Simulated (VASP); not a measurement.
The system is Ca.

```
Ca
1.0
    -2.19176    2.19176    2.19176
     2.19176   -2.19176    2.19176
     2.19176    2.19176   -2.19176
Ca
1
Cartesian
  0.0000 0.0000 0.0000
```

This isn't the form of Ca at room conditions, which is fcc.

| Quantity | Value |
| --- | --- |
| Program | VASP 6.6.1 |
| Task | relaxation of cell and atoms |
| Functional | LDA |
| Potentials or basis | VASP PAW LDA potentials, release 64 (Ca_sv) |
| Cutoff | 600 eV |
| k mesh | 8 × 8 × 8 |
| Occupations | fermi-dirac, width 0.02 eV |
| Spin | no spin polarisation |

At the start: pressure -1.8 GPa; volume 42.12 Å³/atom.

Question: Where does the relaxation end?

Answer: Over 4 steps the energy falls by 29.1 meV/atom and the volume is 37.47 Å³/atom (-11.0 %); space group Im-3m (No. 229, to 0.1 Å) before and after.

Step by step:
```csv
step,energy change (eV),largest force (eV/Å),pressure (GPa),volume (Å³)
1,0.0000,0.0000,-1.81,42.12
2,-0.0241,0.0000,-0.85,39.28
3,-0.0291,0.0000,-0.08,37.62
4,-0.0291,0.0000,0.00,37.47
```

Final structure:
```cif
data_structure
_symmetry_space_group_name_H-M 'P 1'
_symmetry_Int_Tables_number 1
_cell_length_a 3.6511
_cell_length_b 3.6511
_cell_length_c 3.6511
_cell_angle_alpha 109.471
_cell_angle_beta 109.471
_cell_angle_gamma 109.471
_cell_volume 37.47
loop_
_atom_site_label
_atom_site_type_symbol
_atom_site_fract_x
_atom_site_fract_y
_atom_site_fract_z
_atom_site_occupancy
Ca1 Ca 0.00000 0.00000 0.00000 1
```

The LDA cell relaxation behind this needed 24 s on one MPI rank of Intel Xeon Platinum 8488C (Sapphire Rapids). Launch command: `mpirun -np 1 vasp_std > vasp.out`. The host was shared, so the time is rough.
